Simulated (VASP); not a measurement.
# H14SO6 in VASP: single point with PBE

Aim: the single point of H14SO6 with PBE.

Everything below comes from runs of VASP 6.6.1. Logs are shortened: lines on timing, memory, paths and dates and some standing lists are left out, and cuts for length are marked.

## (1) The cell of the first run

The cell holds a disordered packing, 21 atoms: a = 6.782 Å, b = 6.782 Å, c = 6.782 Å, α = 90.00°, β = 90.00°, γ = 90.00°.

## (2) Single point, PBE

Contents of INCAR:

```
SYSTEM = H14SO6
PREC = Accurate ; ENCUT = 1000
EDIFF = 1E-6 ; ISMEAR = -1
SIGMA = 0.05 ; LREAL = Auto
LASPH = .True. ; NELM = 120
ALGO = Normal ; ISIF = 2
LWAVE = .False. ; LCHARG = .False.
GGA = PE ; NBANDS = 44
GGA_COMPAT = .False.
```

Contents of KPOINTS:

```
regular mesh
0
Gamma
  1 1 1
  0 0 0
```

Contents of POSCAR:

```
H14SO6
1.0
    6.7824230000      0.0000000000      0.0000000000
    0.0000000000      6.7824230000      0.0000000000
    0.0000000000      0.0000000000      6.7824230000
O H S
6 14 1
Direct
    0.5715252450      0.7333193959      0.1061746920
    0.8869029322      0.2913958603      0.6562042791
    0.3498292704      0.7624952157      0.5143246769
    0.4258920919      0.1054262532      0.1878025790
    0.0657148584      0.6487729042      0.7821536836
    0.6856729699      0.3581770188      0.9962170573
    0.5838842925      0.7064118230      0.2466841504
    0.5959558684      0.6039202620      0.0433885266
    0.8524188472      0.2933768661      0.5171786975
    0.9607035559      0.4153346801      0.6774073776
    0.3554541488      0.8954246691      0.4593750746
    0.2850168680      0.6820546257      0.4122233571
    0.4491242728     -0.0227978846      0.1241850038
    0.5234613904      0.1924639920      0.1227508385
    0.1707042016      0.7091868970      0.6997799569
   -0.0368686950      0.7485503946      0.7934926732
    0.8113297205      0.3611883975      1.0702271214
    0.7279701886      0.3221578202      0.8605552411
    0.1250335063      0.5320168781      0.0579842812
    0.2246000668      0.2869989117      0.1957966668
    0.0971328994      0.4414348194      0.2356181653
```

Potentials or basis: VASP PAW PBE potentials, release 64 (O_h, H_h, S).

Launch:

```
cat potpaw_PBE.64/O_h/POTCAR potpaw_PBE.64/H_h/POTCAR potpaw_PBE.64/S/POTCAR > POTCAR
mpirun -np 1 vasp_gam > vasp.out
```

OUTCAR:

```text
SYSTEM = H14SO6
   PREC = Accurate
   ENCUT = 1000
   EDIFF = 1E-6
   ISMEAR = -1
   LREAL = Auto
   LASPH = .True.
   NELM = 120
   ISIF = 2
   GGA = PE

 ion  position               nearest neighbor table
   1  0.572  0.733  0.106-   7 0.97   8 0.99
   2  0.887  0.291  0.656-   9 0.97  10 0.99
   3  0.350  0.762  0.514-  11 0.98  12 0.99
   4  0.426  0.105  0.188-  13 0.98  14 0.99
   5  0.066  0.649  0.782-  16 0.97  15 0.99
   6  0.686  0.358  0.996-  17 0.99  18 0.99
   7  0.584  0.706  0.247-   1 0.97
   8  0.596  0.604  0.043-   1 0.99
   9  0.852  0.293  0.517-   2 0.97
  10  0.961  0.415  0.677-   2 0.99
  11  0.355  0.895  0.459-   3 0.98
  12  0.285  0.682  0.412-   3 0.99
  13  0.449  0.977  0.124-   4 0.98
  14  0.523  0.192  0.123-   4 0.99
  15  0.171  0.709  0.700-   5 0.99
  16  0.963  0.749  0.793-   5 0.97
  17  0.811  0.361  0.070-   6 0.99
  18  0.728  0.322  0.861-   6 0.99
  19  0.125  0.532  0.058-  21 1.37
  20  0.225  0.287  0.196-  21 1.38
  21  0.097  0.441  0.236-  19 1.37  20 1.38

  LATTYP: Found a simple cubic cell.
 ALAT       =     6.7824230000

  Lattice vectors:

 A1 = (   6.7824230000,   0.0000000000,   0.0000000000)
 A2 = (   0.0000000000,   6.7824230000,   0.0000000000)
 A3 = (   0.0000000000,   0.0000000000,   6.7824230000)

Analysis of symmetry for initial positions (statically):
=====================================================================
 Subroutine PRICEL returns:
 Original cell was already a primitive cell.

 Routine SETGRP: Setting up the symmetry group for a
 simple cubic supercell.

 Subroutine GETGRP returns: Found  1 space group operations
 (whereof  1 operations were pure point group operations)
 out of a pool of 48 trial point group operations.

The static configuration has the point symmetry C_1 .

Analysis of symmetry for dynamics (positions and initial velocities):
=====================================================================
 Subroutine PRICEL returns:
 Original cell was already a primitive cell.

 Routine SETGRP: Setting up the symmetry group for a
 simple cubic supercell.

 Subroutine GETGRP returns: Found  1 space group operations
 (whereof  1 operations were pure point group operations)
 out of a pool of 48 trial point group operations.

The dynamic configuration has the point symmetry C_1 .

 Subroutine INISYM returns: Found  1 space group operations
 (whereof  1 operations are pure point group operations),
 and found     1 'primitive' translations

----------------------------------------------------------------------------------------

                                     Primitive cell

  volume of cell :     312.0000

  direct lattice vectors                    reciprocal lattice vectors
     6.782423000  0.000000000  0.000000000     0.147439934  0.000000000  0.000000000
     0.000000000  6.782423000  0.000000000     0.000000000  0.147439934  0.000000000
     0.000000000  0.000000000  6.782423000     0.000000000  0.000000000  0.147439934

  length of vectors
     6.782423000  6.782423000  6.782423000     0.147439934  0.147439934  0.147439934

  position of ions in fractional coordinates (direct lattice)
     0.571525245  0.733319396  0.106174692
     0.886902932  0.291395860  0.656204279
     0.349829270  0.762495216  0.514324677
     0.425892092  0.105426253  0.187802579
     0.065714858  0.648772904  0.782153684
     0.685672970  0.358177019  0.996217057
[... 13 lines left out ...]
     0.224600067  0.286998912  0.195796667
     0.097132899  0.441434819  0.235618165

  ion indices of the primitive-cell ions
   primitive index   ion index
                 1           1
                 2           2
                 3           3
                 4           4
                 5           5
                 6           6
[... 13 lines left out ...]
                20          20
                21          21

----------------------------------------------------------------------------------------

 KPOINTS: regular mesh

Automatic generation of k-mesh.
 Grid dimensions read from file:
 generate k-points for:    1    1    1

 Generating k-lattice:

  Cartesian coordinates                     Fractional coordinates (reciprocal lattice)
     0.147439934  0.000000000  0.000000000     1.000000000  0.000000000  0.000000000
     0.000000000  0.147439934  0.000000000     0.000000000  1.000000000  0.000000000
     0.000000000  0.000000000  0.147439934     0.000000000  0.000000000  1.000000000

  Length of vectors
     0.147439934  0.147439934  0.147439934

  Shift w.r.t. Gamma in fractional coordinates (k-lattice)
     0.000000000  0.000000000  0.000000000

 Subroutine IBZKPT returns following result:
 ===========================================

 Found      1 irreducible k-points:

 Following reciprocal coordinates:
            Coordinates               Weight
  0.000000  0.000000  0.000000      1.000000
   k-points           NKPTS =      1   k-points in BZ     NKDIM =      1   number of bands    NBANDS=     44
   number of dos      NEDOS =    301   number of ions     NIONS =     21
   total plane-waves  NPLWV = 343000
   dimension x,y,z NGX =    70 NGY =   70 NGZ =   70
   dimension x,y,z NGXF=   140 NGYF=  140 NGZF=  140
   ions per type =               6  14   1
   NGX,Y,Z   is equivalent  to a cutoff of  17.16, 17.16, 17.16 a.u.
   NGXF,Y,Z  is equivalent  to a cutoff of  34.32, 34.32, 34.32 a.u.
 SYSTEM =  H14SO6
   PREC   = accura    normal or accurate (medium, high low for compatibility)
   ISTART =      0    job   : 0-new  1-cont  2-samecut
   ICHARG =      2    charge: 1-file 2-atom 10-const
   ISPIN  =      1    spin polarized calculation?
   LNONCOLLINEAR =      F non collinear calculations
   LSORBIT =      F    spin-orbit coupling
   LASPH  =      T    aspherical Exc in radial PAW
   ENCUT  = 1000.0 eV  73.50 Ry    8.57 a.u.  17.49 17.49 17.49*2*pi/ulx,y,z
   NELM   =    120;   NELMIN=  2; NELMDL= -5     # of ELM steps
   EDIFF  = 0.1E-05   stopping-criterion for ELM
   LREAL  =      T    real-space projection
   EDIFFG = 0.1E-04   stopping-criterion for IOM
   NSW    =      0    number of steps for IOM
[... 5 lines left out ...]
   TEBEG  =    0.0;   TEEND  =   0.0 temperature during run
   PSTRESS=    0.0 pullay stress
   NELECT =      56.0000    total number of electrons
   NUPDOWN=      -1.0000    fix difference up-down
   EMIN   =  10.00;   EMAX   =-10.00  energy-range for DOS
   EFERMI =   0.00;   METHOD = LEGACY
   ISMEAR =    -1;   SIGMA  =   0.05  broadening in eV -4-tet -1-fermi 0-gaus
   EFERMI_NEDOS =   21; number of points for ismear=-14 and -15
   IALGO  =     38    algorithm
   IMIX   =      4    mixing-type and parameters
     AMIX     =   0.40;   BMIX     =  1.00
     AMIX_MAG =   1.60;   BMIX_MAG =  1.00
  volume/ion in A,a.u.               =      14.86       100.26
  Fermi-wavevector in a.u.,A,eV,Ry     =   0.923463  1.745091 11.602819  0.852783
  Thomas-Fermi vector in A             =   2.049102
   LORBIT       =      0    0 simple, 1 ext, 2 COOP (PROOUT), +10 PAW based schemes
   GGA     = PE    functional components
   LHFCALC =     F    Hartree Fock is set to
   AEXX    =    0.0000 exact exchange contribution
   IVDW    =     0    specifies the selected vdW correction
   LEPSILON=     F    determine dielectric tensor
   LRPA    =     F    only Hartree local field effects (RPA)
 non-spin polarized calculation
  energy-cutoff  :     1000.00
  volume of cell :      312.00
 maximum number of plane-waves:     11168
 NGX is ok and might be reduce to    70
   NGX = 35   NGY = 35   NGZ = 35

 number of electron      56.0000000 magnetization

 Free energy of the ion-electron system (eV)
  ---------------------------------------------------
  ext. energy  EPLUGINS =         0.00000000
  ---------------------------------------------------
  free energy    TOTEN  =       -99.32439073 eV

  energy without entropy =      -99.32439073  energy(sigma->0) =      -99.32439073

 E-fermi :  -2.6426     XC(G=0):  -5.6134

 val. band max:       -3.9020961907   @ k =   0.0000   0.0000   0.0000
 cond. band min:       0.5347683455   @ k =   0.0000   0.0000   0.0000
 fundamental gap:      4.4368645363
 Fermi energy:        -2.6426032574

 k-point     1 :       0.0000    0.0000    0.0000
  band No.  band energies     occupation
      1     -23.0061      2.00000
      2     -22.8448      2.00000
      3     -22.6541      2.00000
      4     -22.4577      2.00000
      5     -22.1861      2.00000
      6     -21.9641      2.00000
[... 32 lines left out ...]
     39       5.7150      0.00000
     40       5.9029      0.00000
 [bands above 40 left out]

------------------------ aborting loop because EDIFF is reached ----------------------------------------

  FORCE on cell =-STRESS in cart. coord.  units (eV):
  Direction    XX          YY          ZZ          XY          YZ          ZX
  --------------------------------------------------------------------------------------
  -------------------------------------------------------------------------------------
  Total        0.0411663     -0.3696810     -0.1331731      0.0676070      0.1544551      0.0003933
  in kB        0.2113967     -1.8983796     -0.6838683      0.3471741      0.7931553      0.0020197
  external PRESSURE =      -0.7902837 kB  Pullay stress =       0.0000000 kB

 VOLUME and BASIS-vectors are now :
 -----------------------------------------------------------------------------
  energy-cutoff  :     1000.00
  volume of cell :      312.00
      direct lattice vectors                 reciprocal lattice vectors
     6.782423000  0.000000000  0.000000000     0.147439934  0.000000000  0.000000000
     0.000000000  6.782423000  0.000000000     0.000000000  0.147439934  0.000000000
     0.000000000  0.000000000  6.782423000     0.000000000  0.000000000  0.147439934

 POSITION                                       TOTAL-FORCE (eV/Angst)
 -----------------------------------------------------------------------------------
      3.87633      4.97368      0.72012         0.020678     -0.069598      0.095552
      6.01535      1.97637      4.45065        -0.004141      0.053302     -0.032345
      2.37269      5.17157      3.48837        -0.049343      0.009337     -0.043529
      2.88858      0.71505      1.27376        -0.016727     -0.008094      0.007969
      0.44571      4.40025      5.30490        -0.098113      0.103026     -0.034018
      4.65052      2.42931      6.75677         0.158145     -0.070411      0.078118
[... 13 lines left out ...]
      1.52333      1.94655      1.32798        -0.062289      0.054409      0.026196
      0.65880      2.99400      1.59806         0.099449     -0.015732     -0.101820
 -----------------------------------------------------------------------------------
    total drift:                                0.001863     -0.007018     -0.002888

  FREE ENERGIE OF THE ION-ELECTRON SYSTEM (eV)
  ---------------------------------------------------
  free  energy   TOTEN  =       -99.3243907341 eV

  energy  without entropy=      -99.3243907341  energy(sigma->0) =      -99.32439073
```

Wall time 41 s (1 thread of Intel Xeon 6975P-C (Granite Rapids), shared host); peak memory 0.66 GiB.

What came out:

```
Free energy   : -99.3244 eV
Pressure      : -0.1 GPa
Largest force : 0.190 eV/Å
```

Forces on the atoms (eV/Å):
```
O    0.021 -0.070  0.096
O   -0.004  0.053 -0.032
O   -0.049  0.009 -0.044
O   -0.017 -0.008  0.008
O   -0.098  0.103 -0.034
O    0.158 -0.070  0.078
H   -0.015  0.053 -0.090
H   -0.001  0.046  0.025
H   -0.023 -0.026  0.055
H    0.016  0.041  0.045
H    0.012  0.011 -0.040
H    0.021  0.004 -0.010
H   -0.003 -0.047  0.003
H   -0.010  0.011  0.006
H    0.007 -0.003  0.003
H    0.123 -0.074  0.021
H   -0.166 -0.017 -0.075
H    0.015  0.017 -0.012
H   -0.024 -0.072  0.072
H   -0.062  0.054  0.026
S    0.099 -0.016 -0.102
```

Levels at points of the mesh, in eV from the Fermi level:
| k point | band 24 | band 25 | band 26 | band 27 | band 28 | band 29 | band 30 | band 31 | band 32 | band 33 |
| --- | --- | --- | --- | --- | --- | --- | --- | --- | --- | --- |
| (0.00, 0.00, 0.00) | -2.23 | -2.04 | -1.80 | -1.65 | -1.26 | 3.18 | 5.08 | 5.84 | 6.32 | 6.37 |

Caveat: the k points lie up to 0.93 Å⁻¹ apart, too coarse for converged energies, forces and pressures.
